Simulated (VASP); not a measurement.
# Ga2PN (R3m) in VASP: relaxation of cell and atoms with PBEsol

Aim: the relaxation of cell and atoms of Ga2PN with PBEsol.

All numbers are computed with VASP 6.6.1; they aren't measurements. Logs are shortened: lines on timing, memory, paths and dates and some standing lists are left out, and cuts for length are marked.

## Step 1: The cell of the first run

The structure is trigonal, space group R3m (No. 160). The conventional cell has a = 3.521 Å, b = 3.521 Å, c = 17.249 Å, α = 90.00°, β = 90.00°, γ = 120.00°. Ga (site symmetry 3m) has 3 N at 2.16 Å and 1 P at 2.16 Å within 2.9 Å. Within 2.9 Å of Ga (site symmetry 3m) lie 1 N at 2.16 Å and 3 P at 2.16 Å. Within 2.9 Å of N (site symmetry 3m) lie 4 Ga at 2.16 Å. P (site symmetry 3m) has 4 Ga at 2.16 Å within 2.9 Å.

## Step 2: Relaxation of cell and atoms, PBEsol

The input, INCAR:

```
PREC = Accurate
ENCUT = 600
EDIFF = 1E-7
ISMEAR = 0
SIGMA = 0.02
LREAL = F
LASPH = T
NELM = 100
ALGO = Normal
ISIF = 3
LWAVE = F
LCHARG = F
GGA = PS
IBRION = 2
NSW = 40
EDIFFG = -0.02
KPAR = 4
```

The input, KPOINTS:

```
regular mesh
0
Gamma
  8 8 8
```

The input, POSCAR:

```
Ga2PN
1.0
    0.0000000000     -2.4896565500     -2.4896565500
   -2.4896565500      0.0000000000     -2.4896565500
    2.4896565500      2.4896565500     -4.9793131000
Ga N P
2 1 1
Direct
    0.5000000000      0.5000000000      0.5000000000
    0.0000000000      0.0000000000      0.0000000000
    0.8750000000      0.8750000000      0.3750000000
    0.3750000000      0.3750000000      0.8750000000
```

Potentials or basis: VASP PAW PBE potentials, release 64 (Ga_d, N, P).

Run with:

```bash
cat potpaw_PBE.64/Ga_d/POTCAR potpaw_PBE.64/N/POTCAR potpaw_PBE.64/P/POTCAR > POTCAR
mpirun -np 4 vasp_std > vasp.out
```

OUTCAR:

```text
PREC = Accurate
   ENCUT = 600
   EDIFF = 1E-7
   ISMEAR = 0
   LREAL = F
   LASPH = T
   NELM = 100
   ISIF = 3
   GGA = PS
   IBRION = 2
   NSW = 40
   EDIFFG = -0.02

 ion  position               nearest neighbor table
   1  0.500  0.500  0.500-   3 2.16   4 2.16   3 2.16   3 2.16
   2  0.000  0.000  0.000-   3 2.16   4 2.16   4 2.16   4 2.16
   3  0.875  0.875  0.375-   1 2.16   1 2.16   1 2.16   2 2.16
   4  0.375  0.375  0.875-   2 2.16   2 2.16   1 2.16   2 2.16

  LATTYP: Found a trigonal (rhomboedric) cell.
 ALAT       =     6.0983881823
 COS(alpha) =     0.8333333333

  Lattice vectors:

 A1 = (   2.4896565500,   4.9793131000,  -2.4896565500)
 A2 = (   4.9793131000,   2.4896565500,  -2.4896565500)
 A3 = (   2.4896565500,   2.4896565500,  -4.9793131000)

Analysis of symmetry for initial positions (statically):
=====================================================================
 Subroutine PRICEL returns:
 Original cell was already a primitive cell.

 Routine SETGRP: Setting up the symmetry group for a
 trigonal (rhombohedral) supercell.

 Subroutine GETGRP returns: Found  6 space group operations
 (whereof  6 operations were pure point group operations)
 out of a pool of 12 trial point group operations.

The static configuration has the point symmetry C_3v.

Analysis of symmetry for dynamics (positions and initial velocities):
=====================================================================
 Subroutine PRICEL returns:
 Original cell was already a primitive cell.

 Routine SETGRP: Setting up the symmetry group for a
 trigonal (rhombohedral) supercell.

 Subroutine GETGRP returns: Found  6 space group operations
 (whereof  6 operations were pure point group operations)
 out of a pool of 12 trial point group operations.

The dynamic configuration has the point symmetry C_3v.

 Subroutine INISYM returns: Found  6 space group operations
 (whereof  6 operations are pure point group operations),
 and found     1 'primitive' translations

----------------------------------------------------------------------------------------

                                     Primitive cell

  volume of cell :      61.7274

  direct lattice vectors                    reciprocal lattice vectors
     0.000000000 -2.489656550 -2.489656550     0.100415457 -0.301246371 -0.100415457
    -2.489656550  0.000000000 -2.489656550    -0.301246371  0.100415457 -0.100415457
     2.489656550  2.489656550 -4.979313100     0.100415457  0.100415457 -0.100415457

  length of vectors
     3.520906059  3.520906059  6.098388182     0.333040394  0.333040394  0.173924673

  position of ions in fractional coordinates (direct lattice)
     0.500000000  0.500000000  0.500000000
     0.000000000  0.000000000  0.000000000
     0.875000000  0.875000000  0.375000000
     0.375000000  0.375000000  0.875000000

  ion indices of the primitive-cell ions
   primitive index   ion index
                 1           1
                 2           2
                 3           3
                 4           4

----------------------------------------------------------------------------------------

 KPOINTS: regular mesh

Automatic generation of k-mesh.
 Grid dimensions read from file:
 generate k-points for:    8    8    8

 Generating k-lattice:

  Cartesian coordinates                     Fractional coordinates (reciprocal lattice)
     0.012551932 -0.037655796 -0.012551932     0.125000000  0.000000000 -0.000000000
    -0.037655796  0.012551932 -0.012551932     0.000000000  0.125000000 -0.000000000
     0.012551932  0.012551932 -0.012551932     0.000000000  0.000000000  0.125000000

  Length of vectors
     0.041630049  0.041630049  0.021740584

  Shift w.r.t. Gamma in fractional coordinates (k-lattice)
     0.000000000  0.000000000  0.000000000

 Subroutine IBZKPT returns following result:
 ===========================================

 Found     65 irreducible k-points:

 Following reciprocal coordinates:
            Coordinates               Weight
  0.000000  0.000000  0.000000      1.000000
  0.125000  0.000000  0.000000      6.000000
  0.250000  0.000000  0.000000      6.000000
  0.375000  0.000000  0.000000      6.000000
  0.500000  0.000000  0.000000      3.000000
  0.125000  0.125000 -0.000000      6.000000
[... 16 lines left out ...]
  0.250000  0.000000  0.125000      6.000000
  0.375000  0.000000  0.125000      6.000000
 [... further k-points ...]
   k-points           NKPTS =     65   k-points in BZ     NKDIM =     65   number of bands    NBANDS=     22
   number of dos      NEDOS =    301   number of ions     NIONS =      4
   total plane-waves  NPLWV =  39200
   dimension x,y,z NGX =    28 NGY =   28 NGZ =   50
   dimension x,y,z NGXF=    56 NGYF=   56 NGZF=  100
   ions per type =               2   1   1
   NGX,Y,Z   is equivalent  to a cutoff of  13.22, 13.22, 13.63 a.u.
   NGXF,Y,Z  is equivalent  to a cutoff of  26.44, 26.44, 27.26 a.u.
 SYSTEM =  unknown system
   PREC   = accura    normal or accurate (medium, high low for compatibility)
   ISTART =      0    job   : 0-new  1-cont  2-samecut
   ICHARG =      2    charge: 1-file 2-atom 10-const
   ISPIN  =      1    spin polarized calculation?
   LNONCOLLINEAR =      F non collinear calculations
   LSORBIT =      F    spin-orbit coupling
   LASPH  =      T    aspherical Exc in radial PAW
   ENCUT  =  600.0 eV  44.10 Ry    6.64 a.u.   7.03  7.03 12.18*2*pi/ulx,y,z
   NELM   =    100;   NELMIN=  2; NELMDL= -5     # of ELM steps
   EDIFF  = 0.1E-06   stopping-criterion for ELM
   LREAL  =      F    real-space projection
   EDIFFG = -.2E-01   stopping-criterion for IOM
   NSW    =     40    number of steps for IOM
   IBRION =      2    ionic relax: 0-MD 1-quasi-New 2-CG
   NFREE  =      1    steps in history (QN), initial steepest desc. (CG)
   ISIF   =      3    stress and relaxation
   ISYM   =      2    0-nonsym 1-usesym 2-fastsym
   POTIM  = 0.5000    time-step for ionic-motion
   TEBEG  =    0.0;   TEEND  =   0.0 temperature during run
   PSTRESS=    0.0 pullay stress
   NELECT =      36.0000    total number of electrons
   NUPDOWN=      -1.0000    fix difference up-down
   EMIN   =  10.00;   EMAX   =-10.00  energy-range for DOS
   EFERMI =   0.00;   METHOD = LEGACY
   ISMEAR =     0;   SIGMA  =   0.02  broadening in eV -4-tet -1-fermi 0-gaus
   EFERMI_NEDOS =   21; number of points for ismear=-14 and -15
   IALGO  =     38    algorithm
   IMIX   =      4    mixing-type and parameters
     AMIX     =   0.40;   BMIX     =  1.00
     AMIX_MAG =   1.60;   BMIX_MAG =  1.00
  volume/ion in A,a.u.               =      15.43       104.14
  Fermi-wavevector in a.u.,A,eV,Ry     =   1.367780  2.584729 25.454078  1.870822
  Thomas-Fermi vector in A             =   2.493802
   LORBIT       =      0    0 simple, 1 ext, 2 COOP (PROOUT), +10 PAW based schemes
   GGA     = PS    functional components
   LHFCALC =     F    Hartree Fock is set to
   AEXX    =    0.0000 exact exchange contribution
   IVDW    =     0    specifies the selected vdW correction
   LEPSILON=     F    determine dielectric tensor
   LRPA    =     F    only Hartree local field effects (RPA)
 conjugate gradient relaxation of ions
 non-spin polarized calculation
 Gauss-broadening in eV      SIGMA  =   0.02
  energy-cutoff  :      600.00
  volume of cell :       61.73
 maximum number of plane-waves:      2090
   NGX = 15   NGY = 15   NGZ = 25

--------------------------------------- Ionic step        1  -------------------------------------------

 number of electron      36.0000009 magnetization

 Free energy of the ion-electron system (eV)
  ---------------------------------------------------
  ext. energy  EPLUGINS =         0.00000000
  ---------------------------------------------------
  free energy    TOTEN  =       -21.18975687 eV

  energy without entropy =      -21.18975687  energy(sigma->0) =      -21.18975687

------------------------ aborting loop because EDIFF is reached ----------------------------------------

  FORCE on cell =-STRESS in cart. coord.  units (eV):
  Direction    XX          YY          ZZ          XY          YZ          ZX
  --------------------------------------------------------------------------------------
  -------------------------------------------------------------------------------------
  Total        1.9706929      1.9706929      1.9706929     -0.2137816      0.2137816      0.2137816
  in kB       51.1506567     51.1506567     51.1506567     -5.5488454      5.5488454      5.5488454
  external PRESSURE =      51.1506567 kB  Pullay stress =       0.0000000 kB
[... 95 lines left out ...]
  FREE ENERGIE OF THE ION-ELECTRON SYSTEM (eV)
  ---------------------------------------------------
  free  energy   TOTEN  =       -21.8568603431 eV

  energy  without entropy=      -21.8567678544  energy(sigma->0) =      -21.85681410

[... ionic steps 4 to 7 ...]

--------------------------------------- Ionic step        8  -------------------------------------------

 number of electron      35.9999992 magnetization

------------------------ aborting loop because EDIFF is reached ----------------------------------------

  FORCE on cell =-STRESS in cart. coord.  units (eV):
  Direction    XX          YY          ZZ          XY          YZ          ZX
  --------------------------------------------------------------------------------------
  -------------------------------------------------------------------------------------
  Total       -0.0739858     -0.0739858     -0.0739858      0.0531691     -0.0531691     -0.0531691
  in kB       -1.9055475     -1.9055475     -1.9055475      1.3693994     -1.3693994     -1.3693994
  external PRESSURE =      -1.9055475 kB  Pullay stress =       0.0000000 kB
[... 61 lines left out ...]
  energy  without entropy=      -21.9612283065  energy(sigma->0) =      -21.96137406

--------------------------------------- Ionic step       10  -------------------------------------------

 number of electron      35.9999993 magnetization

 Free energy of the ion-electron system (eV)
  ---------------------------------------------------
  ext. energy  EPLUGINS =         0.00000000
  ---------------------------------------------------
  free energy    TOTEN  =       -21.96199573 eV

  energy without entropy =      -21.96170797  energy(sigma->0) =      -21.96185185

 E-fermi :   5.9243     XC(G=0): -10.8524

 val. band max:        5.9240031950   @ k =   0.0000   0.0000   0.3750
 cond. band min:       5.9649016694   @ k =   0.0000   0.0000   0.2500
 fundamental gap:      0.0408984744
 Fermi energy:         5.9242526573

 k-point     1 :       0.0000    0.0000    0.0000
  band No.  band energies     occupation
      1     -10.4597      2.00000
      2      -9.4394      2.00000
      3      -9.4394      2.00000
      4      -9.4111      2.00000
      5      -9.3425      2.00000
      6      -9.3425      2.00000
[... 574 lines left out ...]
      6      -9.1276      2.00000
[... 14 lines left out ...]
     21       9.5550      0.00000
     22      10.9707      0.00000

 [... further k-points ...]

------------------------ aborting loop because EDIFF is reached ----------------------------------------

  FORCE on cell =-STRESS in cart. coord.  units (eV):
  Direction    XX          YY          ZZ          XY          YZ          ZX
  --------------------------------------------------------------------------------------
  -------------------------------------------------------------------------------------
  Total        0.0184452      0.0184452      0.0184452      0.0263854     -0.0263854     -0.0263854
  in kB        0.4757732      0.4757732      0.4757732      0.6805822     -0.6805822     -0.6805822
  external PRESSURE =       0.4757732 kB  Pullay stress =       0.0000000 kB
[... 19 lines left out ...]
  FREE ENERGIE OF THE ION-ELECTRON SYSTEM (eV)
  ---------------------------------------------------
  free  energy   TOTEN  =       -21.9619957325 eV

  energy  without entropy=      -21.9617079714  energy(sigma->0) =      -21.96185185

 reached required accuracy - stopping structural energy minimisation
```

Wall time 6.4 min (4 MPI ranks of Intel Xeon Platinum 8488C (Sapphire Rapids), shared host); peak memory 0.27 GiB.

Results:

```yaml
Free_energy: -21.9620 eV
Relaxed_volume: 15.53 Å³/atom
Relaxed_cell: a = 3.508 Å, b = 3.508 Å, c = 6.170 Å, α = 73.48°, β = 73.48°, γ = 60.00°
Space_group_after_relaxing_to_0.1_Å: R3m (No. 160)
Energy_gained_by_relaxing: 193.1 meV/atom
Ionic_steps: 10
Pressure_after_relaxing: 0.0 GPa
Largest_force_after_relaxing: 0.014 eV/Å
Band_gap_on_the_k_mesh: zero (bands 18 and 19 overlap by 0.17 eV)
```

Forces on the atoms (eV/Å):
```
Ga  -0.007 -0.007  0.007
Ga   0.001  0.001 -0.001
N   -0.002 -0.002  0.002
P    0.008  0.008 -0.008
```

Step by step:
| step | energy change (eV) | largest force (eV/Å) | pressure (GPa) | volume (Å³) |
| --- | --- | --- | --- | --- |
| 1 | 0.0000 | 3.8629 | 5.12 | 61.73 |
| 2 | -0.6643 | 0.6248 | -5.86 | 66.23 |
| 3 | -0.6671 | 0.8479 | -5.38 | 65.92 |
| 4 | -0.7375 | 0.6458 | 2.01 | 61.51 |
| 5 | -0.7517 | 0.3670 | -0.40 | 62.72 |
| 6 | -0.7684 | 0.2176 | 0.34 | 62.07 |
| 7 | -0.7690 | 0.2347 | 0.51 | 61.92 |
| 8 | -0.7717 | 0.0811 | -0.19 | 62.21 |
| 9 | -0.7718 | 0.0644 | -0.11 | 62.17 |
| 10 | -0.7722 | 0.0143 | 0.05 | 62.11 |

Final structure:
```cif
data_structure
_symmetry_space_group_name_H-M 'P 1'
_symmetry_Int_Tables_number 1
_cell_length_a 3.5080
_cell_length_b 3.5080
_cell_length_c 6.1702
_cell_angle_alpha 73.485
_cell_angle_beta 73.485
_cell_angle_gamma 60.000
_cell_volume 62.11
loop_
_atom_site_label
_atom_site_type_symbol
_atom_site_fract_x
_atom_site_fract_y
_atom_site_fract_z
_atom_site_occupancy
Ga1 Ga 0.51083 0.51083 0.46752 1
Ga2 Ga 0.98699 0.98699 0.03902 1
N1 N 0.87547 0.87547 0.37360 1
P1 P 0.37672 0.37672 0.86985 1
```

Caveat: semilocal functionals underestimate gaps, so a narrow gap can read as zero; the PAW data sets were made with another functional, which shifts forces and pressure a little.
